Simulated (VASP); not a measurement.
# Te2Mo in VASP: further runs

The runs below take Te2Mo through single point, with LDA.

All numbers are computed with VASP 6.6.1; they aren't measurements. Logs are shortened: lines on timing, memory, paths and dates and some standing lists are left out, and cuts for length are marked.

## 1. The cell of the first run

The cell holds a slab with vacuum, 3 atoms: a = 3.560 Å, b = 3.560 Å, c = 17.524 Å, α = 90.00°, β = 90.00°, γ = 120.00°.

## 2. Single point, LDA (atom 3 (Mo) moved by (-0.150, -0.300) A along x and y)

The input, INCAR:

```
SYSTEM = Te2Mo
ALGO = Normal ; EDIFF = 1E-7
ENCUT = 520 ; ISIF = 2
ISMEAR = 0 ; LASPH = .TRUE.
LCHARG = .FALSE. ; LREAL = .FALSE.
LWAVE = .FALSE. ; NBANDS = 20
NELM = 60 ; PREC = Accurate
SIGMA = 0.05
```

The input, KPOINTS:

```
k-points
0
G
  12 12 2
  0 0 0
```

The input, POSCAR:

```
Te2Mo
1.0
    3.5602328140      0.0000000000      0.0000000000
   -1.7801164070      3.0832520603      0.0000000000
    0.0000000000      0.0000000000     17.5240578200
Te Mo
2 1
Direct
    0.3333333333      0.6666666667      0.8978554500
    0.3333333333      0.6666666667      0.1021445500
   -0.0907820071     -0.0972998620      0.0000000000
```

Potentials or basis: VASP PAW LDA potentials, release 64 (Te, Mo_sv).

Command:

```console
$ cat potpaw_LDA.64/Te/POTCAR potpaw_LDA.64/Mo_sv/POTCAR > POTCAR
$ mpirun -np 1 vasp_std > vasp.out
```

OUTCAR:

```text
SYSTEM = Te2Mo
   EDIFF = 1E-7
   ENCUT = 520
   ISIF = 2
   ISMEAR = 0
   LASPH = .TRUE.
   LREAL = .FALSE.
   NELM = 60
   PREC = Accurate

 ion  position               nearest neighbor table
   1  0.333  0.667  0.898-   3 2.53   3 2.73   3 2.96   2 3.58
   2  0.333  0.667  0.102-   3 2.53   3 2.73   3 2.96   1 3.58
   3  0.909  0.903  0.000-   1 2.53   2 2.53   1 2.73   2 2.73   1 2.96   2 2.96

  LATTYP: Found a hexagonal cell.
 ALAT       =     3.5602328140
 C/A-ratio  =     4.9221662558

  Lattice vectors:

 A1 = (   3.5602328140,   0.0000000000,   0.0000000000)
 A2 = (  -1.7801164070,   3.0832520603,   0.0000000000)
 A3 = (   0.0000000000,   0.0000000000,  17.5240578200)

Analysis of symmetry for initial positions (statically):
=====================================================================
 Subroutine PRICEL returns:
 Original cell was already a primitive cell.

 Routine SETGRP: Setting up the symmetry group for a
 hexagonal supercell.

 Subroutine GETGRP returns: Found  2 space group operations
 (whereof  2 operations were pure point group operations)
 out of a pool of 24 trial point group operations.

The static configuration has the point symmetry C_1h.

Analysis of symmetry for dynamics (positions and initial velocities):
=====================================================================
 Subroutine PRICEL returns:
 Original cell was already a primitive cell.

 Routine SETGRP: Setting up the symmetry group for a
 hexagonal supercell.

 Subroutine GETGRP returns: Found  2 space group operations
 (whereof  2 operations were pure point group operations)
 out of a pool of 24 trial point group operations.

The dynamic configuration has the point symmetry C_1h.

 Subroutine INISYM returns: Found  2 space group operations
 (whereof  2 operations are pure point group operations),
 and found     1 'primitive' translations

----------------------------------------------------------------------------------------

                                     Primitive cell

  volume of cell :     192.3633

  direct lattice vectors                    reciprocal lattice vectors
     3.560232814  0.000000000  0.000000000     0.280880508  0.162166437  0.000000000
    -1.780116407  3.083252060  0.000000000     0.000000000  0.324332873  0.000000000
     0.000000000  0.000000000 17.524057820     0.000000000  0.000000000  0.057064409

  length of vectors
     3.560232814  3.560232814 17.524057820     0.324332873  0.324332873  0.057064409

  position of ions in fractional coordinates (direct lattice)
     0.333333333  0.666666667  0.897855450
     0.333333333  0.666666667  0.102144550
     0.909217993  0.902700138  0.000000000

  ion indices of the primitive-cell ions
   primitive index   ion index
                 1           1
                 2           2
                 3           3

----------------------------------------------------------------------------------------

 KPOINTS: k-points

Automatic generation of k-mesh.
 Grid dimensions read from file:
 generate k-points for:   12   12    2

 Generating k-lattice:

  Cartesian coordinates                     Fractional coordinates (reciprocal lattice)
     0.023406709  0.013513870  0.000000000     0.083333333  0.000000000  0.000000000
     0.000000000  0.027027739  0.000000000     0.000000000  0.083333333  0.000000000
     0.000000000  0.000000000  0.028532204     0.000000000  0.000000000  0.500000000

  Length of vectors
     0.027027739  0.027027739  0.028532204

  Shift w.r.t. Gamma in fractional coordinates (k-lattice)
     0.000000000  0.000000000  0.000000000

 Subroutine IBZKPT returns following result:
 ===========================================

 Found    148 irreducible k-points:

 Following reciprocal coordinates:
            Coordinates               Weight
  0.000000  0.000000  0.000000      1.000000
  0.083333  0.000000  0.000000      2.000000
  0.000000  0.083333  0.000000      2.000000
 -0.083333  0.083333  0.000000      2.000000
  0.166667  0.000000  0.000000      2.000000
  0.000000  0.166667  0.000000      2.000000
[... 16 lines left out ...]
  0.166667  0.083333  0.000000      2.000000
 -0.083333  0.250000  0.000000      2.000000
 [... further k-points ...]
   k-points           NKPTS =    148   k-points in BZ     NKDIM =    148   number of bands    NBANDS=     20
   number of dos      NEDOS =    301   number of ions     NIONS =      3
   total plane-waves  NPLWV = 109760
   dimension x,y,z NGX =    28 NGY =   28 NGZ =  140
   dimension x,y,z NGXF=    56 NGYF=   56 NGZF=  280
   ions per type =               2   1
   NGX,Y,Z   is equivalent  to a cutoff of  13.07, 13.07, 13.28 a.u.
   NGXF,Y,Z  is equivalent  to a cutoff of  26.15, 26.15, 26.56 a.u.
 SYSTEM =  Te2Mo
   PREC   = accura    normal or accurate (medium, high low for compatibility)
   ISTART =      0    job   : 0-new  1-cont  2-samecut
   ICHARG =      2    charge: 1-file 2-atom 10-const
   ISPIN  =      1    spin polarized calculation?
   LNONCOLLINEAR =      F non collinear calculations
   LSORBIT =      F    spin-orbit coupling
   LASPH  =      T    aspherical Exc in radial PAW
   ENCUT  =  520.0 eV  38.22 Ry    6.18 a.u.   6.62  6.62 32.58*2*pi/ulx,y,z
   NELM   =     60;   NELMIN=  2; NELMDL= -5     # of ELM steps
   EDIFF  = 0.1E-06   stopping-criterion for ELM
   LREAL  =      F    real-space projection
   EDIFFG = 0.1E-05   stopping-criterion for IOM
   NSW    =      0    number of steps for IOM
   IBRION =     -1    ionic relax: 0-MD 1-quasi-New 2-CG
   NFREE  =      0    steps in history (QN), initial steepest desc. (CG)
   ISIF   =      2    stress and relaxation
   ISYM   =      2    0-nonsym 1-usesym 2-fastsym
   POTIM  = 0.5000    time-step for ionic-motion
   TEBEG  =    0.0;   TEEND  =   0.0 temperature during run
   PSTRESS=    0.0 pullay stress
   NELECT =      26.0000    total number of electrons
   NUPDOWN=      -1.0000    fix difference up-down
   EMIN   =  10.00;   EMAX   =-10.00  energy-range for DOS
   EFERMI =   0.00;   METHOD = LEGACY
   ISMEAR =     0;   SIGMA  =   0.05  broadening in eV -4-tet -1-fermi 0-gaus
   EFERMI_NEDOS =   21; number of points for ismear=-14 and -15
   IALGO  =     38    algorithm
   IMIX   =      4    mixing-type and parameters
     AMIX     =   0.40;   BMIX     =  1.00
     AMIX_MAG =   1.60;   BMIX_MAG =  1.00
  volume/ion in A,a.u.               =      64.12       432.71
  Fermi-wavevector in a.u.,A,eV,Ry     =   0.840153  1.587660  9.603777  0.705858
  Thomas-Fermi vector in A             =   1.954489
   LORBIT       =      0    0 simple, 1 ext, 2 COOP (PROOUT), +10 PAW based schemes
   GGA     = CA    functional components
   LHFCALC =     F    Hartree Fock is set to
   AEXX    =    0.0000 exact exchange contribution
   IVDW    =     0    specifies the selected vdW correction
   LEPSILON=     F    determine dielectric tensor
   LRPA    =     F    only Hartree local field effects (RPA)
 non-spin polarized calculation
 Gauss-broadening in eV      SIGMA  =   0.05
  energy-cutoff  :      520.00
  volume of cell :      192.36
 maximum number of plane-waves:      5262
   NGX = 13   NGY = 13   NGZ = 65

 number of electron      26.0000001 magnetization

 Free energy of the ion-electron system (eV)
  ---------------------------------------------------
  ext. energy  EPLUGINS =         0.00000000
  ---------------------------------------------------
  free energy    TOTEN  =       -19.68520790 eV

  energy without entropy =      -19.68520790  energy(sigma->0) =      -19.68520790

 E-fermi :   0.7067     XC(G=0):  -4.8251

 val. band max:        0.3929836655   @ k =   0.5000   0.5000   0.0000
 cond. band min:       1.0027313194   @ k =   0.3333   0.3333   0.0000
 fundamental gap:      0.6097476539
 Fermi energy:         0.7066720079

 k-point     1 :       0.0000    0.0000    0.0000
  band No.  band energies     occupation
      1     -60.3575      2.00000
      2     -34.7612      2.00000
      3     -34.6418      2.00000
      4     -34.5314      2.00000
      5     -12.6988      2.00000
      6     -11.7129      2.00000
[... 12 lines left out ...]
     19       4.7743      0.00000
     20       5.6635      0.00000

 k-point     2 :       0.0833    0.0000    0.0000
  band No.  band energies     occupation
      1     -60.3568      2.00000
      2     -34.7592      2.00000
      3     -34.6496      2.00000
      4     -34.5340      2.00000
      5     -12.6019      2.00000
      6     -11.6567      2.00000
[... 12 lines left out ...]
     19       4.8989      0.00000
     20       5.8139      0.00000

 k-point     3 :       0.0000    0.0833    0.0000
  band No.  band energies     occupation
      1     -60.3569      2.00000
      2     -34.7598      2.00000
      3     -34.6437      2.00000
      4     -34.5387      2.00000
      5     -12.6106      2.00000
      6     -11.6436      2.00000
[... 12 lines left out ...]
     19       4.8841      0.00000
     20       5.8051      0.00000

 k-point     4 :      -0.0833    0.0833    0.0000
  band No.  band energies     occupation
      1     -60.3569      2.00000
      2     -34.7594      2.00000
      3     -34.6483      2.00000
      4     -34.5350      2.00000
      5     -12.6042      2.00000
      6     -11.6526      2.00000
[... 12 lines left out ...]
     19       4.8972      0.00000
     20       5.8237      0.00000

 k-point     5 :       0.1667    0.0000    0.0000
  band No.  band energies     occupation
      1     -60.3552      2.00000
      2     -34.7535      2.00000
      3     -34.6712      2.00000
      4     -34.5408      2.00000
      5     -12.3202      2.00000
      6     -11.4952      2.00000
[... 12 lines left out ...]
     19       5.2436      0.00000
     20       6.1344      0.00000

 k-point     6 :       0.0000    0.1667    0.0000
  band No.  band energies     occupation
      1     -60.3554      2.00000
      2     -34.7557      2.00000
      3     -34.6491      2.00000
      4     -34.5584      2.00000
      5     -12.3556      2.00000
      6     -11.4420      2.00000
[... 12 lines left out ...]
     19       5.1981      0.00000
     20       6.0918      0.00000

 k-point     7 :      -0.1667    0.1667    0.0000
  band No.  band energies     occupation
      1     -60.3552      2.00000
      2     -34.7542      2.00000
      3     -34.6666      2.00000
      4     -34.5440      2.00000
      5     -12.3296      2.00000
      6     -11.4785      2.00000
[... 12 lines left out ...]
     19       5.2419      0.00000
     20       6.1337      0.00000
[... 277 lines left out ...]
 k-point    20 :       0.0833    0.0833    0.0000
  band No.  band energies     occupation
      1     -60.3558      2.00000
      2     -34.7562      2.00000
      3     -34.6549      2.00000
      4     -34.5462      2.00000
      5     -12.4276      2.00000
      6     -11.5256      2.00000
[... 12 lines left out ...]
     19       5.1158      0.00000
     20       6.0381      0.00000

 k-point    21 :      -0.0833    0.1667    0.0000
  band No.  band energies     occupation
      1     -60.3559      2.00000
      2     -34.7567      2.00000
      3     -34.6509      2.00000
      4     -34.5492      2.00000
      5     -12.4341      2.00000
      6     -11.5137      2.00000
[... 12 lines left out ...]
     19       5.0944      0.00000
     20       6.0423      0.00000

 k-point    22 :      -0.1667    0.0833    0.0000
  band No.  band energies     occupation
      1     -60.3557      2.00000
      2     -34.7552      2.00000
      3     -34.6666      2.00000
      4     -34.5368      2.00000
      5     -12.4093      2.00000
      6     -11.5517      2.00000
[... 12 lines left out ...]
     19       5.1484      0.00000
     20       6.0562      0.00000

 k-point    23 :       0.1667    0.0833    0.0000
  band No.  band energies     occupation
      1     -60.3539      2.00000
      2     -34.7498      2.00000
      3     -34.6793      2.00000
      4     -34.5549      2.00000
      5     -12.0732      2.00000
      6     -11.3148      2.00000
[... 12 lines left out ...]
     19       5.5493      0.00000
     20       6.4393      0.00000

 k-point    24 :      -0.0833    0.2500    0.0000
  band No.  band energies     occupation
      1     -60.3541      2.00000
      2     -34.7520      2.00000
      3     -34.6565      2.00000
      4     -34.5730      2.00000
      5     -12.1112      2.00000
      6     -11.2539      2.00000
[... 12 lines left out ...]
     19       5.4813      0.00000
     20       6.4025      0.00000

 [... further k-points ...]
[... 5 lines left out ...]
  --------------------------------------------------------------------------------------
  -------------------------------------------------------------------------------------
  Total        0.6270096     -3.4309310      1.6899604      0.8926904      0.0000000      0.0000000
  in kB        5.2223106    -28.5759357     14.0755384      7.4351435      0.0000000      0.0000000
  external PRESSURE =      -3.0926956 kB  Pullay stress =       0.0000000 kB

 VOLUME and BASIS-vectors are now :
 -----------------------------------------------------------------------------
  energy-cutoff  :      520.00
  volume of cell :      192.36
      direct lattice vectors                 reciprocal lattice vectors
     3.560232814  0.000000000  0.000000000     0.280880508  0.162166437  0.000000000
    -1.780116407  3.083252060  0.000000000     0.000000000  0.324332873  0.000000000
     0.000000000  0.000000000 17.524057820     0.000000000  0.000000000  0.057064409

 POSITION                                       TOTAL-FORCE (eV/Angst)
 -----------------------------------------------------------------------------------
     -0.00000      2.05550     15.73407        -1.172924     -1.733211     -0.475494
     -0.00000      2.05550      1.78999        -1.172924     -1.733211      0.475494
      1.63012      2.78325      0.00000         2.345848      3.466422      0.000000
 -----------------------------------------------------------------------------------
    total drift:                                0.000039     -0.000028     -0.000000

  FREE ENERGIE OF THE ION-ELECTRON SYSTEM (eV)
  ---------------------------------------------------
  free  energy   TOTEN  =       -19.6852079015 eV

  energy  without entropy=      -19.6852079015  energy(sigma->0) =      -19.68520790
```

Run time: 9.1 min. Hardware: 1 thread of Intel Xeon 6975P-C (Granite Rapids), shared host; peak memory 0.67 GiB.

What came out:

```
Free energy            : -19.6852 eV
Largest force          : 4.186 eV/Å
Band gap on the k mesh : 0.61 eV (least direct gap 0.82 eV)
```

Forces in eV/Å, atoms in the order of the input:
```
Te  -1.173 -1.733 -0.475
Te  -1.173 -1.733  0.475
Mo   2.346  3.466  0.000
```

Caveat: the cell differs from its parent crystal (atom 3 (Mo) moved by (-0.150, -0.300) A along x and y); there is no dipole correction, which matters where the two faces differ; spin-orbit coupling is left out, which moves the levels of the heavy elements.

## 3. Single point, LDA (atom 3 (Mo) moved by (-0.150, +0.000) A along x and y)

The input, INCAR:

```
SYSTEM = Te2Mo
PREC     = Accurate       ! precision mode
ENCUT    = 520            ! plane-wave cutoff, eV
EDIFF    = 1E-6           ! SCF threshold, eV
ISMEAR   = 0              ! smearing method
SIGMA    = 0.05           ! smearing width, eV
LREAL    = .False.        ! projectors in reciprocal space
LASPH    = .True.         ! aspherical terms in the spheres
NELM     = 80             ! most SCF steps
ALGO     = Normal         ! electronic algorithm
ISIF     = 2              ! what is computed and relaxed
LWAVE    = .False.        ! write WAVECAR
LCHARG   = .False.        ! write CHGCAR
GGA      = CA             ! functional
NBANDS   = 20             ! bands
```

The input, KPOINTS:

```
regular mesh
0
Gamma
  12 12 2
  0 0 0
```

Edit POSCAR of step 2 so:

```diff
@@ -10,2 +10,2 @@
     0.3333333333      0.6666666667      0.1021445500
-   -0.0907820071     -0.0972998620      0.0000000000
+   -0.0421320761      0.0000000000      0.0000000000
```

Potentials or basis: VASP PAW LDA potentials, release 64 (Te, Mo_sv).

Command:

```console
$ cat potpaw_LDA.64/Te/POTCAR potpaw_LDA.64/Mo_sv/POTCAR > POTCAR
$ mpirun -np 1 vasp_std > vasp.out
```

It took 7.9 min on 1 thread of Intel Xeon 6975P-C (Granite Rapids), shared host; peak memory 0.66 GiB.

The run converged. Its results:

| Item | Value |
| --- | --- |
| Free energy | -20.2608 eV |
| Largest force | 2.010 eV/Å |
| Band gap on the k mesh | 1.04 eV |

Forces on the atoms (eV/Å):
```
Te  -1.004 -0.053  0.194
Te  -1.004 -0.053 -0.194
Mo   2.008  0.106  0.000
```

Levels at points of the mesh, in eV from the valence-band top:
| k point | band 9 | band 10 | band 11 | band 12 | band 13 | band 14 | band 15 | band 16 | band 17 | band 18 |
| --- | --- | --- | --- | --- | --- | --- | --- | --- | --- | --- |
| (0.00, 0.00, 0.00) | -1.68 | -1.58 | -1.26 | -0.50 | -0.41 | 2.55 | 3.04 | 3.50 | 3.53 | 4.36 |
| (0.50, 0.00, 0.00) | -3.15 | -2.18 | -1.73 | -0.92 | -0.21 | 1.27 | 1.68 | 3.35 | 3.84 | 4.01 |
| (0.00, 0.50, 0.00) | -3.29 | -2.30 | -1.50 | -0.97 | -0.04 | 1.35 | 1.73 | 2.93 | 3.90 | 3.93 |
| (0.50, 0.50, 0.00) | -3.41 | -2.47 | -1.33 | -0.71 | -0.24 | 1.44 | 1.76 | 2.89 | 3.81 | 3.82 |
| (0.00, 0.00, 0.50) | -1.68 | -1.58 | -1.26 | -0.50 | -0.41 | 2.55 | 3.04 | 3.50 | 3.53 | 4.45 |
| (0.50, 0.00, 0.50) | -3.15 | -2.18 | -1.73 | -0.92 | -0.21 | 1.27 | 1.68 | 3.35 | 3.84 | 4.01 |
| (0.00, 0.50, 0.50) | -3.29 | -2.30 | -1.50 | -0.97 | -0.04 | 1.35 | 1.73 | 2.93 | 3.90 | 3.93 |
| (0.50, 0.50, 0.50) | -3.41 | -2.47 | -1.33 | -0.71 | -0.24 | 1.44 | 1.76 | 2.89 | 3.81 | 3.82 |

Caveat: the cell differs from its parent crystal (atom 3 (Mo) moved by (-0.150, +0.000) A along x and y); there is no dipole correction, which matters where the two faces differ; spin-orbit coupling is left out, which moves the levels of the heavy elements.

## 4. Single point, LDA (atom 3 (Mo) moved by (-0.150, +0.300) A along x and y)

The input, INCAR:

```
PREC = Accurate
ENCUT = 520
EDIFF = 1E-7
ISMEAR = 0
SIGMA = 0.05
LREAL = False
LASPH = True
NELM = 100
ALGO = Normal
ISIF = 2
LWAVE = False
LCHARG = False
GGA = CA
NBANDS = 20
```

The input, KPOINTS:

```
regular mesh
0
Gamma
  12 12 2
```

Edit POSCAR of step 3 so:

```diff
@@ -10,2 +10,2 @@
     0.3333333333      0.6666666667      0.1021445500
-   -0.0421320761      0.0000000000      0.0000000000
+    0.0065178549      0.0972998620      0.0000000000
```

Command:

```console
$ cat potpaw_LDA.64/Te/POTCAR potpaw_LDA.64/Mo_sv/POTCAR > POTCAR
$ mpirun -np 1 vasp_std > vasp.out
```

It took 27 min on 1 thread of AMD EPYC 9755, shared host; peak memory 0.63 GiB.

It converged, with:

* Free energy: -19.6627 eV
* Largest force: 4.395 eV/Å
* Band gap on the k mesh: 0.60 eV (least direct gap 0.83 eV)

Forces in eV/Å, atoms in the order of the input:
```
Te  -0.725  2.075 -0.528
Te  -0.725  2.075  0.528
Mo   1.451 -4.149  0.000
```

Levels at points of the mesh, in eV from the valence-band top:
```
           k point  band 10  band 11  band 12  band 13  band 14  band 15  band 16  band 17
(0.00, 0.00, 0.00)    -1.91    -1.85    -0.98    -0.55     1.57     2.16     3.00     3.50
(0.50, 0.00, 0.00)    -2.81    -1.87    -1.83     0.00     0.83     1.34     1.66     3.45
(0.00, 0.50, 0.00)    -2.66    -2.39    -1.70    -0.50     0.67     1.17     2.64     3.59
(0.50, 0.50, 0.00)    -3.15    -1.56    -1.44    -0.34     0.98     1.38     1.86     3.20
(0.00, 0.00, 0.50)    -1.91    -1.85    -0.98    -0.55     1.57     2.16     3.00     3.50
(0.50, 0.00, 0.50)    -2.81    -1.87    -1.83     0.00     0.83     1.34     1.66     3.45
(0.00, 0.50, 0.50)    -2.66    -2.39    -1.70    -0.50     0.67     1.17     2.64     3.59
(0.50, 0.50, 0.50)    -3.15    -1.56    -1.44    -0.34     0.98     1.38     1.86     3.20
```

Caveat: the cell differs from its parent crystal (atom 3 (Mo) moved by (-0.150, +0.300) A along x and y); there is no dipole correction, which matters where the two faces differ; spin-orbit coupling is left out, which moves the levels of the heavy elements.

## 5. Summary

| cell | gap on the mesh (eV) | largest force (eV/Å) |
| --- | --- | --- |
| as given, atomic positions A | 0.61 | 4.19 |
| as given, atomic positions B | 1.04 | 2.01 |
| as given, atomic positions C | 0.60 | 4.40 |

Alike in all rows: task single point; level LDA; potentials or basis VASP PAW LDA potentials, release 64 (Te, Mo_sv); no spin polarisation; k mesh 12 × 12 × 2; cutoff (eV) 520; smearing gaussian 0.05 eV.

Caveats: there is no dipole correction, which matters where the two faces differ; spin-orbit coupling is left out, which moves the levels of the heavy elements.

Absolute energies hang on the potentials; compare differences alone.
